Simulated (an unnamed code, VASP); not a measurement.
# P in VASP and in the unnamed code

```
P
1.0
     1.65865   -5.14755    0.00000
     1.65865    5.14755    0.00000
     0.00000    0.00000    4.19876
P
4
Direct
  0.89478 0.10522 0.07294
  0.60522 0.39478 0.57294
  0.10522 0.89478 0.92706
  0.39478 0.60522 0.42706
```

Alike in both runs: task single point; functional PBEsol; k mesh 6 × 6 × 4; occupations gaussian, width 0.1 eV; no spin polarisation.

|  | VASP | unnamed code |
| --- | --- | --- |
| version | VASP 6.6.1 | unnamed code |
| potentials or method | VASP PAW PBE potentials, release 64 (P) | scalar-relativistic, plane waves, PAW |
| plane-wave cutoff (eV) | 500 | 420 |
| valence electrons in the cell | 20 | 20 |

|  | VASP | unnamed code | unnamed code less VASP |
| --- | --- | --- | --- |
| gap on the k mesh at the Fermi level (eV) | none | none | - |
| pressure (GPa) | 0.0 | 0.1 | +0.10 |
| traceless stress, the component that is largest in VASP (GPa) | 0.88 | 0.85 | -0.023 |
| rms of the force components (eV/Å) | 0.025 | 0.021 | -0.0033 |

VASP's potentials were made for PBE, not for PBEsol, and the unnamed code warns of the same on its side. Atom by atom the forces differ by 0.019 eV/Å (rms over components). A gap of «none» marks a metal or a gap that the smearing closes.

The k mesh is coarse, so the values compare programs but aren't converged.

How long it took:

- unnamed code: 2.4 s of wall time on 2 threads of an Intel Xeon at 2.3 GHz, started by `dft run input.yaml --threads 2 --pin off --max-ram 6144MiB --backend cpu --events-out ev --progress --plain --runs-dir out`.

Each time is that of a single run on a shared host, so it is rough. A run may also have computed things that aren't shown. The unnamed code was a development build.
